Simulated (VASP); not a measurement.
Input of a VASP 6.6.1 run:

Contents of INCAR:

```
PREC = Accurate
ENCUT = 500
EDIFF = 1E-6
ISMEAR = 0
SIGMA = 0.2
LREAL = False
LASPH = True
NELM = 120
ALGO = Normal
ISIF = 2
LWAVE = False
LCHARG = False
GGA = PE
NBANDS = 31
GGA_COMPAT = False
```

The input KPOINTS:

```
Automatic mesh
0
Gamma
  4 4 4
```

Contents of POSCAR:

```
Ir4Pt
1.0
    5.0028712817      0.0000000000      0.0000000000
    0.0000000000      5.0028712817      0.0000000000
    0.0000000000      0.0000000000      4.7155911074
Ir Pt
4 1
Direct
    0.0000000000      0.0000000000      0.0000000000
    0.0000000000      0.5000000000      0.0000000000
    0.5000000000      0.0000000000      0.0000000000
    0.0000000000      0.0000000000      0.5000000000
    0.5000000000      0.5000000000      0.0000000000
```

Potentials or basis: VASP PAW PBE potentials, release 64 (Ir, Pt).

Run with:

```bash
$ cat potpaw_PBE.64/Ir/POTCAR potpaw_PBE.64/Pt/POTCAR > POTCAR
$ mpirun -np 1 vasp_std > vasp.out
```

**Question.** What does it give for the pressure?

**Answer.** 0.0 GPa.

**Question.** Estimate the band gap on the k mesh.

**Answer.** Zero (bands 23 and 24 overlap by 2.01 eV).

Stress tensor (GPa, compression positive):
```
-0.07  0.00  0.00
 0.00 -0.07  0.00
 0.00  0.00  0.03
```

Caveat: spin-orbit coupling is left out, which moves the levels of the heavy elements.

The PBE single point behind this (5 atoms in its input) took 53 s of wall time on one MPI rank of Intel Xeon 8481C. The host was shared with other jobs, which can slow a run.
